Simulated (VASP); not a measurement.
Tl, 1 atom in the cell. It takes space group P6/mmm (No. 191, hexagonal). Conventional cell: a = 3.235 Å, b = 3.235 Å, c = 3.041 Å, α = 90.00°, β = 90.00°, γ = 120.00°. Within 4.0 Å of Tl (site symmetry 6/mmm) lie 8 Tl at 3.04 to 3.24 Å. This isn't the form of Tl at room conditions, which is hcp.

* Program: VASP 6.6.1
* Task: relaxation of cell and atoms
* Functional: LDA
* Potentials or basis: VASP PAW LDA potentials, release 64 (Tl_d)
* Cutoff: 600 eV
* k mesh: 14 × 14 × 13
* Occupations: fermi-dirac, width 0.05 eV
* Spin: no spin polarisation
* Target pressure: 1.2 GPa
* Dipole correction: no
* Further INCAR settings: ALGO = Normal; EDIFF = 1e-07; IBRION = 2; EDIFFG = -0.005; NSW = 60; ISIF = 3

Potentials or basis: VASP PAW LDA potentials, release 64 (Tl_d).

Command:

```sh
$ cat potpaw_LDA.64/Tl_d/POTCAR > POTCAR
$ mpirun -np 1 vasp_std > vasp.out
```

Hardware: 1 thread of Intel Xeon 8481C (shared host).

Estimate the wall time of this run.

Wall time 49 s on 1 thread of Intel Xeon 8481C, on a shared host, peak memory 0.19 GiB. Counts: scf iterations 36, k points 168, ion steps 6.
